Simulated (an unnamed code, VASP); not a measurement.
Given: the input of a run of VASP 6.6.1 on AgI.

INCAR

```
PREC = Accurate
ENCUT = 500
EDIFF = 1E-6
ISMEAR = -1
SIGMA = 0.05
LREAL = F
LASPH = T
NELM = 120
ALGO = Normal
ISIF = 2
LWAVE = F
LCHARG = F
GGA = PE
NBANDS = 16
GGA_COMPAT = F
```

KPOINTS

```
regular mesh
0
Gamma
  7 7 7
```

File POSCAR:

```
AgI
1.0
    0.0000000000      3.2790904105      3.2790904105
    3.2790904105      0.0000000000      3.2790904105
    3.2790904105      3.2790904105      0.0000000000
I Ag
1 1
Direct
    0.7500000000      0.7500000000      0.7500000000
    0.0000000000      0.0000000000      0.0000000000
```

Potentials or basis: VASP PAW PBE potentials, release 64 (I, Ag).

Launch:

```console
$ cat potpaw_PBE.64/I/POTCAR potpaw_PBE.64/Ag/POTCAR > POTCAR
$ mpirun -np 1 vasp_std > vasp.out
```

**Question.** Set up the same calculation for the unnamed code. Potentials there: unnamed-code PAW.

**Answer.** As run (the cutoff follows the program's own potentials):

File input.yaml:

```yaml
crystal:
  lattice:
    - [0.0, 3.2790904105, 3.2790904105]
    - [3.2790904105, 0.0, 3.2790904105]
    - [3.2790904105, 3.2790904105, 0.0]
  atoms:
    - { symbol: I, position: [0.75, 0.75, 0.75] }
    - { symbol: Ag, position: [0.0, 0.0, 0.0] }
hamiltonian:
  xc: pbe
  pseudopotentials: { kind: paw }
kpoints:
  mp_grid: { grid: [7, 7, 7] }
scf:
  occupations: { method: fermi_dirac, width: 0.05 }
output:
  forces: true
  stress: true
  eigenvalues: true
```

Potentials or basis: unnamed-code PAW.

Launch:

```bash
$ dft run input.yaml --threads 2 --pin off --max-ram 5632MiB --backend cpu --events-out ev --progress --plain --runs-dir out
```

Both were run:

|  | VASP | unnamed code | unnamed code less VASP |
| --- | --- | --- | --- |
| gap on the k mesh at the Fermi level (eV) | 1.34 | 1.34 | -0.003 |
| least direct gap on the mesh (eV) | 1.34 | 1.34 | -0.003 |
| pressure (GPa) | 0.9 | 0.9 | +0.04 |

With one functional, cell and mesh, what is left measures potentials, basis and numerics. VASP's potentials hold 18 valence electrons a cell and the unnamed code's 36, so a difference there can come from the potentials and not from the codes.

Spin-orbit coupling is off throughout. Noted on the unnamed code's run: odd divisions of the mesh miss points on the zone boundary, where band edges often lie, so the gap on the mesh can be too wide.

Cost of the runs:

|  | VASP | unnamed code |
| --- | --- | --- |
| wall time | not given | 4 s |
| run on | 1 core | 2 threads |
| processor | Intel Xeon 8259CL | Intel Xeon at 2.5 GHz (Skylake/Cascade Lake) |
| launch command | `mpirun -np 1 vasp_std > vasp.out` | `dft run input.yaml --threads 2 --pin off --max-ram 5632MiB --backend cpu --events-out ev --progress --plain --runs-dir out` |

Each time is that of a single run on a shared host, so it is rough. A time includes anything else that the run computed. The unnamed code was a development build. These times show the scale of the cost.
